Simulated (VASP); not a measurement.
Wanted: the native input for a VASP 6.6.1 run.

* Task: single point
* Functional: PBEsol
* Potentials or basis: VASP PAW PBE potentials, release 64 (Cu, I)
* Cutoff: 600 eV
* k mesh: 8 × 8 × 8
* Occupations: gaussian, width 0.02 eV
* Spin: no spin polarisation
* Dipole correction: no
* Further INCAR settings: ALGO = Normal; EDIFF = 1e-06; NBANDS = 16

The structure of CuI lies in POSCAR:

```
CuI
1.0
    0.0000000000      2.9693172459      2.9693172459
    2.9693172459      0.0000000000      2.9693172459
    2.9693172459      2.9693172459      0.0000000000
Cu I
1 1
Direct
    0.0000000000      0.0000000000      0.0000000000
    0.2500000000      0.2500000000      0.2500000000
```

These files were run (other wordings do the same):

INCAR

```
PREC = Accurate
ENCUT = 600
EDIFF = 1E-6
ISMEAR = 0
SIGMA = 0.02
LREAL = False
LASPH = True
NELM = 120
ALGO = Normal
ISIF = 2
LWAVE = False
LCHARG = False
GGA = PS
NBANDS = 16
GGA_COMPAT = False
```

KPOINTS

```
Automatic mesh
0
Gamma
  8 8 8
```

Potentials or basis: VASP PAW PBE potentials, release 64 (Cu, I).

Launch:

```console
$ cat potpaw_PBE.64/Cu/POTCAR potpaw_PBE.64/I/POTCAR > POTCAR
$ mpirun -np 1 vasp_std > vasp.out
```

Results of the run:

- Pressure: 0.5 GPa
- Band gap on the k mesh: 1.20 eV

Caveat: the PAW data sets were made with another functional, which shifts forces and pressure a little; spin-orbit coupling is left out, which moves the levels of the heavy elements.

Run time: 19 s on 1 thread of Intel(R) Xeon(R) Platinum 8488C (Sapphire Rapids) (shared host), peak memory 0.21 GiB.
